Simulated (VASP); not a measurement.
# SbPt (Fm-3m) in VASP: notebook

Aim: see how the results for SbPt move with the level of theory and the settings. Levels: LDA, PBE. Tasks: single point.

All numbers are computed with VASP 6.6.1; they aren't measurements. Logs are shortened: lines on timing, memory, paths and dates and some standing lists are left out, and cuts for length are marked.

**1. The cell of the first run**

The structure is cubic, space group Fm-3m (No. 225). The conventional cell has a = 5.433 Å, b = 5.433 Å, c = 5.433 Å, α = 90.00°, β = 90.00°, γ = 90.00°. Pt (site symmetry m-3m) has 6 Sb at 2.72 Å within 3.6 Å. Sb (site symmetry m-3m) has 6 Pt at 2.72 Å within 3.6 Å.

**2. Single point, LDA**

File INCAR:

```
PREC = Accurate
ENCUT = 500
EDIFF = 1E-6
ISMEAR = 1
SIGMA = 0.0709
LREAL = False
LASPH = True
NELM = 120
ALGO = Normal
ISIF = 2
LWAVE = False
LCHARG = True
LELF = True
LVHAR = True
NBANDS = 14
GGA_COMPAT = False
```

File KPOINTS:

```
Automatic mesh
0
Gamma
  6 6 6
```

File POSCAR:

```
SbPt
1.0
    0.0000000000      2.7162507538      2.7162507538
    2.7162507538      0.0000000000      2.7162507538
    2.7162507538      2.7162507538      0.0000000000
Pt Sb
1 1
Direct
    0.0000000000      0.0000000000      0.0000000000
    0.5000000000      0.5000000000      0.5000000000
```

Potentials or basis: VASP PAW LDA potentials, release 64 (Pt, Sb).

Command:

```sh
$ cat potpaw_LDA.64/Pt/POTCAR potpaw_LDA.64/Sb/POTCAR > POTCAR
$ mpirun -np 1 vasp_std > vasp.out
```

OUTCAR:

```text
PREC = Accurate
   ENCUT = 500
   EDIFF = 1E-6
   ISMEAR = 1
   LREAL = False
   LASPH = True
   NELM = 120
   ISIF = 2

 ion  position               nearest neighbor table
   1  0.000  0.000  0.000-   2 2.72   2 2.72   2 2.72   2 2.72   2 2.72   2 2.72
   2  0.500  0.500  0.500-   1 2.72   1 2.72   1 2.72   1 2.72   1 2.72   1 2.72

  LATTYP: Found a face centered cubic cell.
 ALAT       =     5.4325015076

  Lattice vectors:

 A1 = (   0.0000000000,   2.7162507538,   2.7162507538)
 A2 = (   2.7162507538,   0.0000000000,   2.7162507538)
 A3 = (   2.7162507538,   2.7162507538,   0.0000000000)

Analysis of symmetry for initial positions (statically):
=====================================================================
 Subroutine PRICEL returns:
 Original cell was already a primitive cell.

 Routine SETGRP: Setting up the symmetry group for a
 face centered cubic supercell.

 Subroutine GETGRP returns: Found 48 space group operations
 (whereof 48 operations were pure point group operations)
 out of a pool of 48 trial point group operations.

The static configuration has the point symmetry O_h .

Analysis of symmetry for dynamics (positions and initial velocities):
=====================================================================
 Subroutine PRICEL returns:
 Original cell was already a primitive cell.

 Routine SETGRP: Setting up the symmetry group for a
 face centered cubic supercell.

 Subroutine GETGRP returns: Found 48 space group operations
 (whereof 48 operations were pure point group operations)
 out of a pool of 48 trial point group operations.

The dynamic configuration has the point symmetry O_h .

 Subroutine INISYM returns: Found 48 space group operations
 (whereof 48 operations are pure point group operations),
 and found     1 'primitive' translations

----------------------------------------------------------------------------------------

                                     Primitive cell

  volume of cell :      40.0811

  direct lattice vectors                    reciprocal lattice vectors
     0.000000000  2.716250754  2.716250754    -0.184077261  0.184077261  0.184077261
     2.716250754  0.000000000  2.716250754     0.184077261 -0.184077261  0.184077261
     2.716250754  2.716250754  0.000000000     0.184077261  0.184077261 -0.184077261

  length of vectors
     3.841358655  3.841358655  3.841358655     0.318831169  0.318831169  0.318831169

  position of ions in fractional coordinates (direct lattice)
     0.000000000  0.000000000  0.000000000
     0.500000000  0.500000000  0.500000000

  ion indices of the primitive-cell ions
   primitive index   ion index
                 1           1
                 2           2

----------------------------------------------------------------------------------------

 KPOINTS: Automatic mesh

Automatic generation of k-mesh.
 Grid dimensions read from file:
 generate k-points for:    6    6    6

 Generating k-lattice:

  Cartesian coordinates                     Fractional coordinates (reciprocal lattice)
    -0.030679544  0.030679544  0.030679544     0.166666667  0.000000000  0.000000000
     0.030679544 -0.030679544  0.030679544     0.000000000  0.166666667  0.000000000
     0.030679544  0.030679544 -0.030679544     0.000000000  0.000000000  0.166666667

  Length of vectors
     0.053138528  0.053138528  0.053138528

  Shift w.r.t. Gamma in fractional coordinates (k-lattice)
     0.000000000  0.000000000  0.000000000

 Subroutine IBZKPT returns following result:
 ===========================================

 Found     16 irreducible k-points:

 Following reciprocal coordinates:
            Coordinates               Weight
  0.000000  0.000000  0.000000      1.000000
  0.166667  0.000000  0.000000      8.000000
  0.333333  0.000000  0.000000      8.000000
  0.500000  0.000000  0.000000      4.000000
  0.166667  0.166667  0.000000      6.000000
  0.333333  0.166667  0.000000     24.000000
[... 8 lines left out ...]
 -0.333333  0.333333  0.166667     24.000000
 -0.333333  0.500000  0.166667     12.000000
   k-points           NKPTS =     16   k-points in BZ     NKDIM =     16   number of bands    NBANDS=     14
   number of dos      NEDOS =    301   number of ions     NIONS =      2
   total plane-waves  NPLWV =  21952
   dimension x,y,z NGX =    28 NGY =   28 NGZ =   28
   dimension x,y,z NGXF=    56 NGYF=   56 NGZF=   56
   ions per type =               1   1
   NGX,Y,Z   is equivalent  to a cutoff of  12.12, 12.12, 12.12 a.u.
   NGXF,Y,Z  is equivalent  to a cutoff of  24.24, 24.24, 24.24 a.u.
 SYSTEM =  unknown system
   PREC   = accura    normal or accurate (medium, high low for compatibility)
   ISTART =      0    job   : 0-new  1-cont  2-samecut
   ICHARG =      2    charge: 1-file 2-atom 10-const
   ISPIN  =      1    spin polarized calculation?
   LNONCOLLINEAR =      F non collinear calculations
   LSORBIT =      F    spin-orbit coupling
   LASPH  =      T    aspherical Exc in radial PAW
   ENCUT  =  500.0 eV  36.75 Ry    6.06 a.u.   7.00  7.00  7.00*2*pi/ulx,y,z
   NELM   =    120;   NELMIN=  2; NELMDL= -5     # of ELM steps
   EDIFF  = 0.1E-05   stopping-criterion for ELM
   LREAL  =      F    real-space projection
   EDIFFG = 0.1E-04   stopping-criterion for IOM
   NSW    =      0    number of steps for IOM
   IBRION =     -1    ionic relax: 0-MD 1-quasi-New 2-CG
   NFREE  =      0    steps in history (QN), initial steepest desc. (CG)
   ISIF   =      2    stress and relaxation
   ISYM   =      2    0-nonsym 1-usesym 2-fastsym
   POTIM  = 0.5000    time-step for ionic-motion
   TEBEG  =    0.0;   TEEND  =   0.0 temperature during run
   PSTRESS=    0.0 pullay stress
   NELECT =      15.0000    total number of electrons
   NUPDOWN=      -1.0000    fix difference up-down
   EMIN   =  10.00;   EMAX   =-10.00  energy-range for DOS
   EFERMI =   0.00;   METHOD = LEGACY
   ISMEAR =     1;   SIGMA  =   0.07  broadening in eV -4-tet -1-fermi 0-gaus
   EFERMI_NEDOS =   21; number of points for ismear=-14 and -15
   IALGO  =     38    algorithm
   IMIX   =      4    mixing-type and parameters
     AMIX     =   0.40;   BMIX     =  1.00
     AMIX_MAG =   1.60;   BMIX_MAG =  1.00
  volume/ion in A,a.u.               =      20.04       135.24
  Fermi-wavevector in a.u.,A,eV,Ry     =   1.179756  2.229415 18.936906  1.391823
  Thomas-Fermi vector in A             =   2.316061
   LORBIT       =      0    0 simple, 1 ext, 2 COOP (PROOUT), +10 PAW based schemes
   GGA     = CA    functional components
   LHFCALC =     F    Hartree Fock is set to
   AEXX    =    0.0000 exact exchange contribution
   IVDW    =     0    specifies the selected vdW correction
   LEPSILON=     F    determine dielectric tensor
   LRPA    =     F    only Hartree local field effects (RPA)
 non-spin polarized calculation
 Methfessel and Paxton  Order N= 1 SIGMA  =   0.07
  energy-cutoff  :      500.00
  volume of cell :       40.08
 maximum number of plane-waves:      1034
   NGX = 13   NGY = 13   NGZ = 13

 number of electron      15.0000000 magnetization

 Free energy of the ion-electron system (eV)
  ---------------------------------------------------
  ext. energy  EPLUGINS =         0.00000000
  ---------------------------------------------------
  free energy    TOTEN  =       -12.84390531 eV

  energy without entropy =      -12.84189922  energy(sigma->0) =      -12.84323661

 E-fermi :   9.7887     XC(G=0): -11.7497

 val. band max:        9.7688200722   @ k =   0.5000   0.3333   0.0000
 cond. band min:       9.8339410606   @ k =  -0.3333   0.3333   0.1667
 fundamental gap:      0.0651209884
 Fermi energy:         9.7887477925

 k-point     1 :       0.0000    0.0000    0.0000
  band No.  band energies     occupation
      1      -2.8290      2.00000
      2       6.3205      2.00000
      3       6.3205      2.00000
      4       6.3205      2.00000
      5       6.3967      2.00000
      6       6.3967      2.00000
      7      11.1404     -0.00000
      8      11.1404     -0.00000
      9      11.1404     -0.00000
     10      15.0644      0.00000
     11      17.6561      0.00000
     12      20.4246      0.00000
     13      20.4246      0.00000
     14      20.4246      0.00000

 k-point     2 :       0.1667    0.0000    0.0000
  band No.  band energies     occupation
      1      -2.3875      2.00000
      2       5.8689      2.00000
      3       5.8689      2.00000
      4       5.8769      2.00000
      5       6.5059      2.00000
      6       6.5059      2.00000
      7       9.3023      2.00000
      8      11.9898      0.00000
      9      11.9898      0.00000
     10      16.4419      0.00000
     11      17.7298      0.00000
     12      18.9180      0.00000
     13      18.9180      0.00000
     14      19.1847      0.00000

 k-point     3 :       0.3333    0.0000    0.0000
  band No.  band energies     occupation
      1      -1.1476      2.00000
      2       4.1114      2.00000
      3       5.1123      2.00000
      4       5.1123      2.00000
      5       6.8898      2.00000
      6       6.8898      2.00000
      7       7.8781      2.00000
      8      13.5805      0.00000
      9      13.5805      0.00000
     10      14.8313      0.00000
     11      16.8474      0.00000
     12      16.8474      0.00000
     13      19.0025      0.00000
     14      21.1429      0.00000

 k-point     4 :       0.5000    0.0000    0.0000
  band No.  band energies     occupation
      1       0.0674      2.00000
      2       2.4713      2.00000
      3       4.8082      2.00000
      4       4.8082      2.00000
      5       7.1060      2.00000
      6       7.1060      2.00000
      7       7.6159      2.00000
      8      14.0539      0.00000
      9      14.7700      0.00000
     10      14.7700      0.00000
     11      15.5087      0.00000
     12      15.5087      0.00000
     13      19.0762      0.00000
     14      22.4016      0.00000

 k-point     5 :       0.1667    0.1667    0.0000
  band No.  band energies     occupation
      1      -2.2602      2.00000
      2       5.2452      2.00000
      3       6.1005      2.00000
      4       6.3294      2.00000
      5       6.3294      2.00000
      6       6.4931      2.00000
      7      10.7238     -0.00000
      8      10.8355     -0.00000
      9      10.8355     -0.00000
     10      16.3441      0.00000
     11      17.4858      0.00000
[... 140 lines left out ...]
 k-point    14 :       0.5000    0.3333    0.1667
  band No.  band energies     occupation
      1      -0.5208      2.00000
      2       3.8975      2.00000
      3       5.2960      2.00000
      4       5.3227      2.00000
      5       6.9264      2.00000
      6       7.2628      2.00000
      7       8.3716      2.00000
      8       9.3248      2.00000
      9      11.4526      0.00000
     10      14.9131      0.00000
     11      17.4815      0.00000
     12      17.8219      0.00000
     13      21.2401      0.00000
     14      21.6932      0.00000

 k-point    15 :      -0.3333    0.3333    0.1667
  band No.  band energies     occupation
      1       0.0305      2.00000
      2       3.7545      2.00000
      3       5.0062      2.00000
      4       5.1758      2.00000
      5       7.1369      2.00000
      6       7.4347      2.00000
      7       7.5124      2.00000
      8       9.8339      0.12780
      9      10.0644     -0.00000
     10      16.3894      0.00000
     11      16.5250      0.00000
     12      19.3172      0.00000
     13      19.7989      0.00000
     14      21.8283      0.00000

 k-point    16 :      -0.3333    0.5000    0.1667
  band No.  band energies     occupation
      1      -0.1043      2.00000
      2       4.9223      2.00000
      3       5.0752      2.00000
      4       5.2196      2.00000
      5       7.4642      2.00000
      6       7.6734      2.00000
      7       7.8306      2.00000
      8       8.2733      2.00000
      9       8.7642      2.00000
     10      14.4138      0.00000
     11      17.8899      0.00000
     12      19.9502      0.00000
     13      20.1766      0.00000
     14      24.0145      0.00000

------------------------ aborting loop because EDIFF is reached ----------------------------------------

  FORCE on cell =-STRESS in cart. coord.  units (eV):
  Direction    XX          YY          ZZ          XY          YZ          ZX
  --------------------------------------------------------------------------------------
  -------------------------------------------------------------------------------------
  Total        0.0733539      0.0733539      0.0733539     -0.0000000      0.0000000     -0.0000000
  in kB        2.9322055      2.9322055      2.9322055     -0.0000000      0.0000000     -0.0000000
  external PRESSURE =       2.9322055 kB  Pullay stress =       0.0000000 kB

 VOLUME and BASIS-vectors are now :
 -----------------------------------------------------------------------------
  energy-cutoff  :      500.00
  volume of cell :       40.08
      direct lattice vectors                 reciprocal lattice vectors
     0.000000000  2.716250754  2.716250754    -0.184077261  0.184077261  0.184077261
     2.716250754  0.000000000  2.716250754     0.184077261 -0.184077261  0.184077261
     2.716250754  2.716250754  0.000000000     0.184077261  0.184077261 -0.184077261

 POSITION                                       TOTAL-FORCE (eV/Angst)
 -----------------------------------------------------------------------------------
      0.00000      0.00000      0.00000         0.000000     -0.000000      0.000000
      2.71625      2.71625      2.71625        -0.000000      0.000000     -0.000000
 -----------------------------------------------------------------------------------
    total drift:                               -0.000000      0.000000      0.000000

  FREE ENERGIE OF THE ION-ELECTRON SYSTEM (eV)
  ---------------------------------------------------
  free  energy   TOTEN  =       -12.8439053059 eV

  energy  without entropy=      -12.8418992170  energy(sigma->0) =      -12.84323661
```

It took 9.8 s on 1 thread of Intel Xeon Platinum 8259CL at 2.50GHz (Skylake/Cascade Lake), shared host; peak memory 0.14 GiB.

What came out:

* Free energy: -12.8439 eV
* Pressure: 0.3 GPa
* Band gap on the k mesh: zero (an odd number of electrons rules out a gap without spin polarisation)

Levels at points of the mesh, in eV from the Fermi level:
| k point | band 5 | band 6 | band 7 | band 8 | band 9 | band 10 |
| --- | --- | --- | --- | --- | --- | --- |
| (0.00, 0.00, 0.00) | -3.39 | -3.39 | 1.35 | 1.35 | 1.35 | 5.28 |
| (0.50, 0.00, 0.00) | -2.68 | -2.68 | -2.17 | 4.27 | 4.98 | 4.98 |
| (0.50, 0.50, 0.00) | -2.32 | -2.32 | -1.61 | -1.52 | -1.52 | 1.27 |

Caveat: spin-orbit coupling is left out, which moves the levels of the heavy elements.

**3. Single point, PBE**

This run uses another cell than the first one, of 21.32 Å³/atom.

File INCAR:

```
SYSTEM = SbPt
  PREC = Accurate
  ENCUT = 500
  EDIFF = 1E-6
  ISMEAR = 1
  SIGMA = 0.0709
  LREAL = .False.
  LASPH = .True.
  NELM = 120
  ALGO = Normal
  ISIF = 2
  LWAVE = .False.
  LCHARG = .True.
  GGA = PE
  LELF = .True.
  LVHAR = .True.
  NBANDS = 14
  GGA_COMPAT = .False.
```

File KPOINTS:

```
regular mesh
0
Gamma
  6 6 6
  0 0 0
```

File POSCAR:

```
SbPt
1.0
    0.0000000000      2.7729160189      2.7729160189
    2.7729160189      0.0000000000      2.7729160189
    2.7729160189      2.7729160189      0.0000000000
Pt Sb
1 1
Direct
    0.0000000000      0.0000000000      0.0000000000
    0.5000000000      0.5000000000      0.5000000000
```

Potentials or basis: VASP PAW PBE potentials, release 64 (Pt, Sb).

Command:

```sh
$ cat potpaw_PBE.64/Pt/POTCAR potpaw_PBE.64/Sb/POTCAR > POTCAR
$ mpirun -np 1 vasp_std > vasp.out
```

Wall time 15 s (1 thread of Intel Xeon Platinum 8259CL at 2.50GHz (Skylake/Cascade Lake), shared host); peak memory 0.17 GiB.

It converged, with:

- Free energy: -10.7655 eV
- Pressure: -0.3 GPa
- Band gap on the k mesh: zero (an odd number of electrons rules out a gap without spin polarisation)

Levels at points of the mesh, in eV from the Fermi level:
| k point | band 3 | band 4 | band 5 | band 6 | band 7 | band 8 | band 9 | band 10 | band 11 | band 12 |
| --- | --- | --- | --- | --- | --- | --- | --- | --- | --- | --- |
| (0.00, 0.00, 0.00) | -3.21 | -3.21 | -3.16 | -3.16 | 1.27 | 1.27 | 1.27 | 4.59 | 8.04 | 10.41 |
| (0.50, 0.00, 0.00) | -4.62 | -4.62 | -2.50 | -2.50 | -2.05 | 4.21 | 4.59 | 4.59 | 5.62 | 5.62 |
| (0.50, 0.50, 0.00) | -3.93 | -2.79 | -2.19 | -2.19 | -1.57 | -1.40 | -1.40 | 0.96 | 7.31 | 13.31 |

Caveat: spin-orbit coupling is left out, which moves the levels of the heavy elements.

[end of part 1 of 2]

The gap in the log of VASP goes by the Fermi energy; the results here count the filled bands.